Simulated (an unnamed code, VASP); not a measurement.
One calculation of BaTiO3, two programs

```
Ba Ti O
1.0
     4.00600    0.00000    0.00000
     0.00000    4.00600    0.00000
     0.00000    0.00000    4.00600
Ba Ti O
1 1 3
Direct
  0.50000 0.50000 0.50000
  0.00000 0.00000 0.00000
  0.50000 0.00000 0.00000
  0.00000 0.50000 0.00000
  0.00000 0.00000 0.50000
```

Alike in both runs: task relaxation of cell and atoms; functional PBE; dispersion D3(BJ); k mesh 6 × 6 × 6; occupations gaussian, width 0.02 eV; no spin polarisation; Hubbard terms Ti d U = 4.0 eV.

|  | VASP | unnamed code |
| --- | --- | --- |
| version | VASP 6.6.1 | unnamed code |
| potentials or method | VASP PAW PBE potentials, release 64 (Ba_sv, Ti_sv, O_h) | scalar-relativistic, plane waves, PAW |
| plane-wave cutoff (eV) | 1340 | 420 |
| valence electrons in the cell | 40 | 40 |

```csv
,VASP,unnamed code,unnamed code less VASP
"gap on the k mesh at the Fermi level, each at its own relaxed structure (eV)",2.17,2.26,+0.089
relaxed volume (Å³/atom),13.08,12.82,-0.264
relaxed length of the cell vector where the two differ most in proportion (Å),4.029,4.002,-0.0273
```

The programs project onto different local orbitals, so the same U acts differently, and such runs can settle in different states.

Neither program's run includes spin-orbit coupling.

Run times:

|  | VASP | unnamed code |
| --- | --- | --- |
| wall time | not given | 7.4 s |
| run on | 1 core | 2 threads |
| processor | Intel Xeon 6975P-C (Granite Rapids) | Intel Xeon Platinum 8259CL (Skylake/Cascade Lake) |
| launch command | `mpirun -np 1 vasp_std > vasp.out` | `dft run input.yaml --threads 2 --pin off --max-ram 5120MiB --backend cpu --events-out ev --progress --plain --runs-dir out` |

Each run was timed once on a shared host, so it is rough. The unnamed code's time covers its whole relaxation, of 3 steps. The unnamed code was a development build. These times show the scale of the cost.
